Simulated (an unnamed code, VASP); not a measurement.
**One calculation of Zr3S, two programs**

Contents of INCAR:

```
PREC = Accurate ; ENCUT = 600
EDIFF = 1E-6 ; ISMEAR = 0
SIGMA = 0.1 ; LREAL = F
LASPH = T ; NELM = 100
ALGO = Normal ; ISIF = 3
LWAVE = F ; LCHARG = F
GGA = PE ; IBRION = 2
NSW = 80 ; EDIFFG = -0.05
```

KPOINTS

```
Automatic mesh
0
Gamma
  6 6 4
```

The input POSCAR:

```
Zr3S
1.0
    5.9039381206      0.0000000000      0.0000000000
   -2.9519690603      5.1129603948      0.0000000000
    0.0000000000      0.0000000000      5.4500257450
Zr S
6 2
Direct
    0.0000000000      0.6605728796      0.5000000000
    0.0000000000      0.3394271204      0.0000000000
    0.6605728796      0.6605728796      0.0000000000
    0.6605728796      0.0000000000      0.5000000000
    0.3394271204      0.3394271204      0.5000000000
    0.3394271204      0.0000000000      0.0000000000
    0.6666666667      0.3333333333      0.7500000000
    0.3333333333      0.6666666667      0.2500000000
```

Input for the unnamed code:

```yaml
crystal:
  lattice:
    - [5.9039381206, 0.0, 0.0]
    - [-2.9519690603, 5.1129603948, 0.0]
    - [0.0, 0.0, 5.450025745]
  atoms:
    - { symbol: Zr, position: [0.0, 0.6605728796, 0.5] }
    - { symbol: Zr, position: [0.0, 0.3394271204, 0.0] }
    - { symbol: Zr, position: [0.6605728796, 0.6605728796, 0.0] }
    - { symbol: Zr, position: [0.6605728796, 0.0, 0.5] }
    - { symbol: Zr, position: [0.3394271204, 0.3394271204, 0.5] }
    - { symbol: Zr, position: [0.3394271204, 0.0, 0.0] }
    - { symbol: S, position: [0.6666666667, 0.3333333333, 0.75] }
    - { symbol: S, position: [0.3333333333, 0.6666666667, 0.25] }
basis:
  ecutwfc: 420
kpoints:
  mp_grid: { grid: [6, 6, 4] }
hamiltonian:
  xc: pbe
scf:
  occupations: { method: gaussian, width: 0.1 }
output:
  forces: true
  stress: true
  eigenvalues: true
relax:
  adjacent_minimum: "off"
  f_tol: 0.05
  max_steps: 60
  cell: { stress_tol: 0.5 }
```

Alike in both runs: task relaxation of cell and atoms; functional PBE; k mesh 6 × 6 × 4; occupations gaussian, width 0.1 eV; no spin polarisation.

|  | VASP | unnamed code |
| --- | --- | --- |
| version | VASP 6.6.1 | unnamed code |
| potentials or method | VASP PAW PBE potentials, release 64 (Zr_sv, S) | scalar-relativistic, plane waves, PAW |
| plane-wave cutoff (eV) | 600 | 420 |
| valence electrons in the cell | 84 | 84 |

```csv
,VASP,unnamed code,unnamed code less VASP
"gap on the k mesh at the Fermi level, each at its own relaxed structure (eV)",none,none,-
relaxed volume (Å³/atom),21.78,21.76,-0.019
relaxed length of the cell vector where the two differ most in proportion (Å),5.764,5.744,-0.0199
```

A gap of «none» marks a metal or a gap that the smearing closes.

Time and hardware:

- unnamed code: 32 s of wall time on 2 threads of an AMD EPYC 7R43 (Zen 3), started by `dft run input.yaml --threads 2 --pin off --max-ram 5120MiB --backend cpu --events-out ev --progress --plain --runs-dir out`.

Each time is that of a single run on a shared host, so it is rough. The unnamed code's time covers its whole relaxation, of 5 steps. The unnamed code was a development build. These times show the scale of the cost.
